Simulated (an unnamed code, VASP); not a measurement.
**SiN: VASP beside the unnamed code**

```
Si N
1.0
     2.74902    0.00000    0.00000
    -1.37451    2.38072    0.00000
     0.00000    0.00000    2.67730
Si N
1 1
Direct
  0.00000 0.00000 0.00000
  0.33333 0.66667 0.50000
```

Change from the starting cell: species swapped into the MoC type (P-6m2, No. 187).

Alike in both runs: functional PBE; k mesh 8 × 8 × 7; occupations gaussian, width 0.2 eV; no spin polarisation.

The unnamed code relaxed the structure, and its values are those at the end. VASP's run is a single point on that final structure, the one shown.

|  | VASP | unnamed code |
| --- | --- | --- |
| version | VASP 6.6.1 | unnamed code |
| potentials or method | VASP PAW PBE potentials, release 64 (Si, N), cutoff 600 eV | scalar-relativistic, plane waves, PAW |
| valence electrons in the cell | 9 | 9 |

```csv
,VASP,unnamed code,unnamed code less VASP
gap on the k mesh at the Fermi level (eV),none,none,-
pressure (GPa),-0.4,-0.3,+0.09
```

A gap of «none» marks a metal or a gap that the smearing closes.

Run times:

|  | VASP | unnamed code |
| --- | --- | --- |
| wall time | not given | 16 s |
| run on | 1 core | 1 thread |
| processor | AMD EPYC 7R13 | AMD EPYC (Zen 3) |
| launch command | `mpirun -np 1 vasp_std > vasp.out` | `dft run input.yaml --threads 1 --pin off --max-ram 2560MiB --backend cpu --events-out ev --progress --plain --runs-dir out` |

Each time is that of a single run on a host shared with other jobs, which can slow it. The unnamed code's time covers its whole relaxation, of 6 steps. The unnamed code was a development build.
